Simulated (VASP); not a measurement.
# Au (Fm-3m) in VASP: settings compared

Aim: see how the results for Au move with the level of theory and the settings. Levels: r2SCAN, revPBE, r2SCAN+D3(BJ). Tasks: single point, relaxation of cell and atoms.

All numbers are computed with VASP 6.6.1; they aren't measurements. Logs are shortened: lines on timing, memory, paths and dates and some standing lists are left out, and cuts for length are marked.

### 1 The cell of the first run

It takes space group Fm-3m (No. 225, cubic). The conventional cell has a = 4.121 Å, b = 4.121 Å, c = 4.121 Å, α = 90.00°, β = 90.00°, γ = 90.00°. Within 3.8 Å of Au (site symmetry m-3m) lie 12 Au at 2.91 Å.

### 2 Single point, r2SCAN

File POSCAR:

```
Au
1.0
    0.0000000000      2.0605283665      2.0605283665
    2.0605283665      0.0000000000      2.0605283665
    2.0605283665      2.0605283665      0.0000000000
Au
1
Direct
    0.0000000000      0.0000000000      0.0000000000
```

File INCAR.step1:

```
SYSTEM = Au
PREC = Accurate
ENCUT = 550
ISMEAR = -1
SIGMA = 0.0994
LREAL = .False.
LASPH = .True.
NELM = 120
NBANDS = 12
GGA = PE
ALGO = Normal
EDIFF = 1E-5
LWAVE = .True.
LCHARG = .False.
GGA_COMPAT = .False.
```

File INCAR.step2:

```
SYSTEM = Au
PREC = Accurate
ENCUT = 550
EDIFF = 1E-6
ISMEAR = -1
SIGMA = 0.0994
LREAL = .False.
LASPH = .True.
NELM = 120
ALGO = Normal
ISIF = 2
LWAVE = .False.
LCHARG = .False.
METAGGA = R2SCAN
LMIXTAU = .True.
NBANDS = 12
ISTART = 1
GGA_COMPAT = .False.
```

File KPOINTS:

```
regular mesh
0
Gamma
  7 7 7
  0 0 0
```

Potentials or basis: VASP PAW PBE potentials, release 64 (Au).

Run with:

```bash
$ cat potpaw_PBE.64/Au/POTCAR > POTCAR
$ cp INCAR.step1 INCAR
$ mpirun -np 1 vasp_std > vasp.out
$ cp INCAR.step2 INCAR
$ mpirun -np 1 vasp_std > vasp.out
```

OUTCAR:

```text
SYSTEM = Au
   PREC = Accurate
   ENCUT = 550
   EDIFF = 1E-6
   ISMEAR = -1
   LREAL = .False.
   LASPH = .True.
   NELM = 120
   ISIF = 2
   METAGGA = R2SCAN
   ISTART = 1

 ion  position               nearest neighbor table
   1  0.000  0.000  0.000-

  LATTYP: Found a face centered cubic cell.
 ALAT       =     4.1210567330

  Lattice vectors:

 A1 = (   0.0000000000,   2.0605283665,   2.0605283665)
 A2 = (   2.0605283665,   0.0000000000,   2.0605283665)
 A3 = (   2.0605283665,   2.0605283665,   0.0000000000)

Analysis of symmetry for initial positions (statically):
=====================================================================
 Subroutine PRICEL returns:
 Original cell was already a primitive cell.

 Routine SETGRP: Setting up the symmetry group for a
 face centered cubic supercell.

 Subroutine GETGRP returns: Found 48 space group operations
 (whereof 48 operations were pure point group operations)
 out of a pool of 48 trial point group operations.

The static configuration has the point symmetry O_h .

Analysis of symmetry for dynamics (positions and initial velocities):
=====================================================================
 Subroutine PRICEL returns:
 Original cell was already a primitive cell.

 Routine SETGRP: Setting up the symmetry group for a
 face centered cubic supercell.

 Subroutine GETGRP returns: Found 48 space group operations
 (whereof 48 operations were pure point group operations)
 out of a pool of 48 trial point group operations.

The dynamic configuration has the point symmetry O_h .

 Subroutine INISYM returns: Found 48 space group operations
 (whereof 48 operations are pure point group operations),
 and found     1 'primitive' translations

----------------------------------------------------------------------------------------

                                     Primitive cell

  volume of cell :      17.4971

  direct lattice vectors                    reciprocal lattice vectors
     0.000000000  2.060528366  2.060528366    -0.242656208  0.242656208  0.242656208
     2.060528366  0.000000000  2.060528366     0.242656208 -0.242656208  0.242656208
     2.060528366  2.060528366  0.000000000     0.242656208  0.242656208 -0.242656208

  length of vectors
     2.914027162  2.914027162  2.914027162     0.420292881  0.420292881  0.420292881

  position of ions in fractional coordinates (direct lattice)
     0.000000000  0.000000000  0.000000000

  ion indices of the primitive-cell ions
   primitive index   ion index
                 1           1

----------------------------------------------------------------------------------------

 KPOINTS: regular mesh

Automatic generation of k-mesh.
 Grid dimensions read from file:
 generate k-points for:    7    7    7

 Generating k-lattice:

  Cartesian coordinates                     Fractional coordinates (reciprocal lattice)
    -0.034665173  0.034665173  0.034665173     0.142857143  0.000000000  0.000000000
     0.034665173 -0.034665173  0.034665173     0.000000000  0.142857143  0.000000000
     0.034665173  0.034665173 -0.034665173     0.000000000  0.000000000  0.142857143

  Length of vectors
     0.060041840  0.060041840  0.060041840

  Shift w.r.t. Gamma in fractional coordinates (k-lattice)
     0.000000000  0.000000000  0.000000000

 Subroutine IBZKPT returns following result:
 ===========================================

 Found     20 irreducible k-points:

 Following reciprocal coordinates:
            Coordinates               Weight
  0.000000  0.000000  0.000000      1.000000
  0.142857  0.000000  0.000000      8.000000
  0.285714  0.000000  0.000000      8.000000
  0.428571  0.000000  0.000000      8.000000
  0.142857  0.142857  0.000000      6.000000
  0.285714  0.142857  0.000000     24.000000
[... 12 lines left out ...]
 -0.428571  0.428571  0.142857     24.000000
 -0.285714  0.428571  0.142857     24.000000
   k-points           NKPTS =     20   k-points in BZ     NKDIM =     20   number of bands    NBANDS=     12
   number of dos      NEDOS =    301   number of ions     NIONS =      1
   total plane-waves  NPLWV =  13824
   dimension x,y,z NGX =    24 NGY =   24 NGZ =   24
   dimension x,y,z NGXF=    48 NGYF=   48 NGZF=   48
   ions per type =               1
   NGX,Y,Z   is equivalent  to a cutoff of  13.69, 13.69, 13.69 a.u.
   NGXF,Y,Z  is equivalent  to a cutoff of  27.38, 27.38, 27.38 a.u.
 SYSTEM =  Au
   PREC   = accura    normal or accurate (medium, high low for compatibility)
   ISTART =      1    job   : 0-new  1-cont  2-samecut
   ICHARG =      0    charge: 1-file 2-atom 10-const
   ISPIN  =      1    spin polarized calculation?
   LNONCOLLINEAR =      F non collinear calculations
   LSORBIT =      F    spin-orbit coupling
   LASPH  =      T    aspherical Exc in radial PAW
   ENCUT  =  550.0 eV  40.42 Ry    6.36 a.u.   5.57  5.57  5.57*2*pi/ulx,y,z
   NELM   =    120;   NELMIN=  2; NELMDL=  0     # of ELM steps
   EDIFF  = 0.1E-05   stopping-criterion for ELM
   LREAL  =      F    real-space projection
   EDIFFG = 0.1E-04   stopping-criterion for IOM
   NSW    =      0    number of steps for IOM
   IBRION =     -1    ionic relax: 0-MD 1-quasi-New 2-CG
   NFREE  =      0    steps in history (QN), initial steepest desc. (CG)
   ISIF   =      2    stress and relaxation
   ISYM   =      2    0-nonsym 1-usesym 2-fastsym
   POTIM  = 0.5000    time-step for ionic-motion
   TEBEG  =    0.0;   TEEND  =   0.0 temperature during run
   PSTRESS=    0.0 pullay stress
   NELECT =      11.0000    total number of electrons
   NUPDOWN=      -1.0000    fix difference up-down
   EMIN   =  10.00;   EMAX   =-10.00  energy-range for DOS
   EFERMI =   0.00;   METHOD = LEGACY
   ISMEAR =    -1;   SIGMA  =   0.10  broadening in eV -4-tet -1-fermi 0-gaus
   EFERMI_NEDOS =   21; number of points for ismear=-14 and -15
   IALGO  =     38    algorithm
   IMIX   =      4    mixing-type and parameters
     AMIX     =   0.40;   BMIX     =  1.00
     AMIX_MAG =   1.60;   BMIX_MAG =  1.00
  volume/ion in A,a.u.               =      17.50       118.08
  Fermi-wavevector in a.u.,A,eV,Ry     =   1.402438  2.650224 26.760394  1.966833
  Thomas-Fermi vector in A             =   2.525200
   LORBIT       =      0    0 simple, 1 ext, 2 COOP (PROOUT), +10 PAW based schemes
   METAGGA = R2SCAN    functional components
   LHFCALC =     F    Hartree Fock is set to
   AEXX    =    0.0000 exact exchange contribution
   IVDW    =     0    specifies the selected vdW correction
   LEPSILON=     F    determine dielectric tensor
   LRPA    =     F    only Hartree local field effects (RPA)
 non-spin polarized calculation
  energy-cutoff  :      550.00
  volume of cell :       17.50
 maximum number of plane-waves:       531
 NGX is ok and might be reduce to    24

 number of electron      11.0000001 magnetization

 Free energy of the ion-electron system (eV)
  ---------------------------------------------------
  ext. energy  EPLUGINS =         0.00000000
  ---------------------------------------------------
  free energy    TOTEN  =       -50.65289716 eV

  energy without entropy =      -50.65009307  energy(sigma->0) =      -50.65149512

 E-fermi :   8.6496     XC(G=0): -13.4397

 val. band max:        8.1096844007   @ k =   0.4286   0.2857   0.0000
 cond. band min:       8.6756092154   @ k =   0.4286   0.4286   0.0000
 fundamental gap:      0.5659248147
 Fermi energy:         8.6495926436

 k-point     1 :       0.0000    0.0000    0.0000
  band No.  band energies     occupation
      1      -0.9107      2.00000
      2       4.0958      2.00000
      3       4.0958      2.00000
      4       4.0958      2.00000
      5       5.5582      2.00000
      6       5.5582      2.00000
      7      24.2410      0.00000
      8      28.1780      0.00000
      9      28.1780      0.00000
     10      28.1780      0.00000
     11      33.3649      0.00000
     12      37.5423      0.00000

 k-point     2 :       0.1429    0.0000    0.0000
  band No.  band energies     occupation
      1      -0.2171      2.00000
      2       3.9245      2.00000
      3       4.2944      2.00000
      4       4.2944      2.00000
      5       5.5025      2.00000
      6       5.5025      2.00000
      7      24.3387      0.00000
      8      25.3555      0.00000
      9      28.8949      0.00000
     10      28.8949      0.00000
     11      32.5836      0.00000
     12      34.8015      0.00000

 k-point     3 :       0.2857    0.0000    0.0000
  band No.  band energies     occupation
      1       1.1924      2.00000
      2       4.3045      2.00000
      3       4.3224      2.00000
      4       4.3224      2.00000
      5       5.9107      2.00000
      6       5.9107      2.00000
      7      18.9574      0.00000
      8      25.0329      0.00000
      9      29.0164      0.00000
     10      29.0164      0.00000
     11      31.9077      0.00000
     12      32.7442      0.00000
[... 226 lines left out ...]
 k-point    19 :      -0.4286    0.4286    0.1429
  band No.  band energies     occupation
      1       2.4784      2.00000
      2       2.6660      2.00000
      3       4.8848      2.00000
      4       6.1119      2.00000
      5       6.8558      2.00000
      6      10.8458      0.00000
      7      15.8051      0.00000
      8      18.3061      0.00000
      9      19.5806      0.00000
     10      29.8865      0.00000
     11      30.0743      0.00000
     12      35.4176      0.00000

 k-point    20 :      -0.2857    0.4286    0.1429
  band No.  band energies     occupation
      1       2.8437      2.00000
      2       3.3144      2.00000
      3       4.1226      2.00000
      4       5.5187      2.00000
      5       6.8476      2.00000
      6      12.7597      0.00000
      7      14.9591      0.00000
      8      16.1556      0.00000
      9      20.1772      0.00000
     10      29.7081      0.00000
     11      33.3980      0.00000
     12      34.9821      0.00000

------------------------ aborting loop because EDIFF is reached ----------------------------------------

  FORCE on cell =-STRESS in cart. coord.  units (eV):
  Direction    XX          YY          ZZ          XY          YZ          ZX
  --------------------------------------------------------------------------------------
  -------------------------------------------------------------------------------------
  Total        0.0320214      0.0320214      0.0320214      0.0000000     -0.0000000     -0.0000000
  in kB        2.9321404      2.9321404      2.9321404      0.0000000     -0.0000000     -0.0000000
  external PRESSURE =       2.9321404 kB  Pullay stress =       0.0000000 kB

 VOLUME and BASIS-vectors are now :
 -----------------------------------------------------------------------------
  energy-cutoff  :      550.00
  volume of cell :       17.50
      direct lattice vectors                 reciprocal lattice vectors
     0.000000000  2.060528366  2.060528366    -0.242656208  0.242656208  0.242656208
     2.060528366  0.000000000  2.060528366     0.242656208 -0.242656208  0.242656208
     2.060528366  2.060528366  0.000000000     0.242656208  0.242656208 -0.242656208

 POSITION                                       TOTAL-FORCE (eV/Angst)
 -----------------------------------------------------------------------------------
      0.00000      0.00000      0.00000         0.000000     -0.000000      0.000000
 -----------------------------------------------------------------------------------
    total drift:                               -0.000000      0.000000     -0.000000

  FREE ENERGIE OF THE ION-ELECTRON SYSTEM (eV)
  ---------------------------------------------------
  free  energy   TOTEN  =       -50.6528971582 eV

  energy  without entropy=      -50.6500930749  energy(sigma->0) =      -50.65149512
```

It took 16 s on 1 thread of Intel Xeon 8481C, shared host; peak memory 0.14 GiB.

What came out:

| Quantity | Value |
| --- | --- |
| Free energy | -50.6529 eV |
| Pressure | 0.3 GPa |
| Band gap on the k mesh | zero (an odd number of electrons rules out a gap without spin polarisation) |

Levels at points of the mesh, in eV from the Fermi level:
| k point | band 2 | band 3 | band 4 | band 5 | band 6 | band 7 | band 8 | band 9 | band 10 | band 11 |
| --- | --- | --- | --- | --- | --- | --- | --- | --- | --- | --- |
| (0.00, 0.00, 0.00) | -4.55 | -4.55 | -4.55 | -3.09 | -3.09 | 15.59 | 19.53 | 19.53 | 19.53 | 24.72 |

Caveat: the k points lie up to 0.38 Å⁻¹ apart, too coarse for converged energies and pressures of a metal; the PAW data sets were made with another functional, which shifts forces and pressure a little; spin-orbit coupling is left out, which moves the levels of the heavy elements.

### 3 Single point, revPBE

This run uses another cell than the first one, of 18.30 Å³/atom.

File INCAR:

```
SYSTEM = Au
ALGO     = Normal         ! electronic algorithm
EDIFF    = 1E-6           ! SCF threshold, eV
ENCUT    = 500            ! plane-wave cutoff, eV
GGA      = RE             ! functional
GGA_COMPAT= .FALSE.      
ISIF     = 2              ! what is computed and relaxed
ISMEAR   = -1             ! smearing method
LASPH    = .TRUE.         ! aspherical terms in the spheres
LCHARG   = .FALSE.        ! write CHGCAR
LREAL    = .FALSE.        ! projectors in reciprocal space
LWAVE    = .FALSE.        ! write WAVECAR
NBANDS   = 12             ! bands
NELM     = 120            ! most SCF steps
PREC     = Accurate       ! precision mode
SIGMA    = 0.0994         ! smearing width, eV
```

File KPOINTS:

```
k-points
0
G
  7 7 7
  0 0 0
```

File POSCAR:

```
Au
1.0
    0.0000000000      2.0914659750      2.0914659750
    2.0914659750      0.0000000000      2.0914659750
    2.0914659750      2.0914659750      0.0000000000
Au
1
Direct
    0.0000000000      0.0000000000      0.0000000000
```

Potentials or basis: VASP PAW PBE potentials, release 64 (Au).

Run with:

```bash
$ cat potpaw_PBE.64/Au/POTCAR > POTCAR
$ mpirun -np 1 vasp_std > vasp.out
```

It took 2.9 s on 1 thread of Intel Xeon 8481C, shared host; peak memory 0.14 GiB.

The run converged. Its results:

| Item | Value |
| --- | --- |
| Free energy | -2.7899 eV |
| Pressure | -0.2 GPa |
| Band gap on the k mesh | zero (an odd number of electrons rules out a gap without spin polarisation) |

Levels at points of the mesh, in eV from the Fermi level:
| k point | band 3 | band 4 | band 5 | band 6 | band 7 | band 8 | band 9 | band 10 |
| --- | --- | --- | --- | --- | --- | --- | --- | --- |
| (0.00, 0.00, 0.00) | -4.13 | -4.13 | -2.80 | -2.80 | 14.78 | 18.39 | 18.39 | 18.39 |

Caveat: the k points lie up to 0.37 Å⁻¹ apart, too coarse for converged energies and pressures of a metal; the PAW data sets were made with another functional, which shifts forces and pressure a little; spin-orbit coupling is left out, which moves the levels of the heavy elements.

### 4 Single point, r2SCAN

File POSCAR:

```
Au
1.0
    0.0000000000      2.0605246876      2.0605246876
    2.0605246876      0.0000000000      2.0605246876
    2.0605246876      2.0605246876      0.0000000000
Au
1
Direct
    0.0000000000      0.0000000000      0.0000000000
```

File INCAR.step1:

```
PREC = Accurate ; ENCUT = 550
ISMEAR = -1 ; SIGMA = 0.0994
LREAL = False ; LASPH = True
NELM = 120 ; NBANDS = 12
GGA = PE ; ALGO = Normal
EDIFF = 1E-5 ; LWAVE = True
LCHARG = False ; GGA_COMPAT = False
```

File INCAR.step2:

```
PREC = Accurate ; ENCUT = 550
EDIFF = 1E-6 ; ISMEAR = -1
SIGMA = 0.0994 ; LREAL = False
LASPH = True ; NELM = 120
ALGO = Normal ; ISIF = 2
LWAVE = False ; LCHARG = False
METAGGA = R2SCAN ; LMIXTAU = True
NBANDS = 12 ; ISTART = 1
GGA_COMPAT = False
```

File KPOINTS:

```
Automatic mesh
0
Gamma
  7 7 7
```

Run with:

```bash
$ cat potpaw_PBE.64/Au/POTCAR > POTCAR
$ cp INCAR.step1 INCAR
$ mpirun -np 1 vasp_std > vasp.out
$ cp INCAR.step2 INCAR
$ mpirun -np 1 vasp_std > vasp.out
```

Run time: 16 s. Hardware: 1 thread of Intel Xeon 8481C, shared host; peak memory 0.15 GiB.

The run converged. Its results:

| Quantity | Value |
| --- | --- |
| Free energy | -50.6529 eV |
| Pressure | 0.3 GPa |
| Band gap on the k mesh | zero (an odd number of electrons rules out a gap without spin polarisation) |

Levels at points of the mesh, in eV from the Fermi level:
| k point | band 4 | band 5 | band 6 | band 7 | band 8 | band 9 |
| --- | --- | --- | --- | --- | --- | --- |
| (0.00, 0.00, 0.00) | -4.55 | -3.09 | -3.09 | 15.59 | 19.53 | 19.53 |

Caveat: the k points lie up to 0.38 Å⁻¹ apart, too coarse for converged energies and pressures of a metal; the PAW data sets were made with another functional, which shifts forces and pressure a little; spin-orbit coupling is left out, which moves the levels of the heavy elements.

### 5 Relaxation of cell and atoms, r2SCAN+D3(BJ)

This run uses another cell than the first one, of 17.90 Å³/atom.

File POSCAR:

```
Au
1.0
    0.0000000000      2.0761930700      2.0761930700
    2.0761930700      0.0000000000      2.0761930700
    2.0761930700      2.0761930700      0.0000000000
Au
1
Direct
    0.0000000000      0.0000000000      0.0000000000
```

File INCAR.step1:

```
SYSTEM = Au
ALGO = Normal
EDIFF = 1E-5
EDIFFG = -0.005
ENCUT = 550
GGA = PE
GGA_COMPAT = .False.
IBRION = 2
ISIF = 3
ISMEAR = -1
LASPH = .True.
LCHARG = .False.
LREAL = .False.
LWAVE = .True.
NELM = 120
NELMIN = 4
NSW = 100
PREC = Accurate
SIGMA = 0.0994
```

File INCAR.step2:

```
SYSTEM = Au
ALGO = Normal
EDIFF = 1E-7
EDIFFG = -0.01
ENCUT = 550
GGA_COMPAT = .False.
IBRION = 2
ISIF = 3
ISMEAR = -1
ISTART = 1
IVDW = 12
LASPH = .True.
LCHARG = .False.
LMIXTAU = .True.
LREAL = .False.
LWAVE = .False.
METAGGA = R2SCAN
NELM = 120
NELMIN = 4
NSW = 60
PREC = Accurate
SIGMA = 0.0994
VDW_A1 = 0.49484001
VDW_A2 = 5.73083694
VDW_S6 = 1.0
VDW_S8 = 0.78981345
```

File KPOINTS:

```
k-points
0
Gamma
  7 7 7
  0 0 0
```

Run with:

```bash
$ cat potpaw_PBE.64/Au/POTCAR > POTCAR
$ cp INCAR.step1 INCAR
$ mpirun -np 1 vasp_std > vasp.out
$ cp INCAR.step2 INCAR
$ mpirun -np 1 vasp_std > vasp.out
```

Wall time 60 s (1 thread of Intel Xeon 8481C, shared host); peak memory 0.16 GiB.

It converged, with:

```yaml
Free_energy: -50.9623 eV
Relaxed_volume: 17.23 Å³/atom
Relaxed_cell: a = 2.899 Å, b = 2.899 Å, c = 2.899 Å, α = 60.00°, β = 60.00°, γ = 60.00°
Space_group_after_relaxing_to_0.1_Å: Fm-3m (No. 225)
Energy_gained_by_relaxing: 12.9 meV/atom
Ionic_steps: 3
Pressure_after_relaxing: -0.1 GPa
Band_gap_on_the_k_mesh: zero (an odd number of electrons rules out a gap without spin polarisation)
Dispersion_energy_per_atom: -0.312 eV
```

Step by step:
```csv
step,energy change (eV),largest force (eV/Å),pressure (GPa),volume (Å³)
1,0.0000,0.0000,-5.83,17.90
2,0.0190,0.0000,11.42,16.26
3,-0.0129,0.0000,-0.08,17.23
```

Final structure:
```
CELL_PARAMETERS angstrom
0.00000 2.05001 2.05001
2.05001 0.00000 2.05001
2.05001 2.05001 0.00000
ATOMIC_POSITIONS crystal
Au 0.00000 0.00000 0.00000
```

Levels at points of the mesh, in eV from the Fermi level:
| k point | band 3 | band 4 | band 5 | band 6 | band 7 | band 8 | band 9 |
| --- | --- | --- | --- | --- | --- | --- | --- |
| (0.00, 0.00, 0.00) | -4.60 | -4.60 | -3.09 | -3.09 | 15.61 | 19.65 | 19.65 |

Caveat: the k points lie up to 0.38 Å⁻¹ apart in the final cell, too coarse for converged energies and pressures of a metal; the PAW data sets were made with another functional, which shifts forces and pressure a little; spin-orbit coupling is left out, which moves the levels of the heavy elements.

### 6 Overview

```tsv
task	level	cell	cutoff (eV)	gap on the mesh (eV)	pressure (GPa)
single point	r2SCAN	a = 2.914 Å, angles 60.0°, 1 atom	550	none	0.3
single point	revPBE	a = 2.958 Å, angles 60.0°, 1 atom	500	none	-0.2
relaxation of cell and atoms	r2SCAN+D3(BJ)	relaxed from a = 2.936 Å, angles 60.0°, 1 atom	550	none	-0.1
```

Alike in all rows: potentials or basis VASP PAW PBE potentials, release 64 (Au); no spin polarisation; k mesh 7 × 7 × 7; smearing fermi-dirac 0.0994 eV.

Caveats: all runs use coarse meshes; the PAW data sets were made with another functional, which shifts forces and pressure a little; spin-orbit coupling is left out, which moves the levels of the heavy elements.

Absolute energies hang on the potentials; compare differences alone.

The gap in the log of VASP goes by the Fermi energy; the results here count the filled bands.